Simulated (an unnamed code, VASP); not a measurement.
One calculation of Ti, two programs

```xyz
2
Lattice="3.0036 0.0000 0.0000 -1.5018 2.6012 0.0000 0.0000 0.0000 4.8240" Properties=species:S:1:pos:R:3 pbc="T T T"
Ti    0.0000    1.7341    1.2060
Ti    1.5018    0.8671    3.6180
```

Alike in both runs: task single point; functional r2SCAN; k mesh 18 × 18 × 10; no spin polarisation.

|  | VASP | unnamed code |
| --- | --- | --- |
| version | VASP 6.6.1 | unnamed code |
| potentials or method | VASP PAW PBE potentials, release 64 (Ti_sv) | scalar-relativistic, plane waves, PAW |
| plane-wave cutoff (eV) | 520 | 520 |
| occupations | methfessel-paxton of order 1, width 0.05 eV | cold, width 0.05 eV |
| valence electrons in the cell | 24 | 24 |

|  | VASP | unnamed code | unnamed code less VASP |
| --- | --- | --- | --- |
| gap on the k mesh at the Fermi level (eV) | none | none | - |
| pressure (GPa) | -8.3 | -8.6 | -0.30 |
| traceless stress, the component that is largest in VASP (GPa) | -1.14 | -1.18 | -0.045 |

VASP's potentials were made for PBE, not for r2SCAN. A gap of «none» marks a metal or a gap that the smearing closes.

Time and hardware:

- unnamed code: 12 s of wall time on 1 thread of an Arm Neoverse V2, started by `dft run input.yaml --threads 1 --pin off --max-ram 2048MiB --backend cpu --events-out ev --progress --plain --runs-dir out`.

Each run was timed once on a shared host, so it is rough. A time includes anything else that the run computed. The unnamed code was a development build.
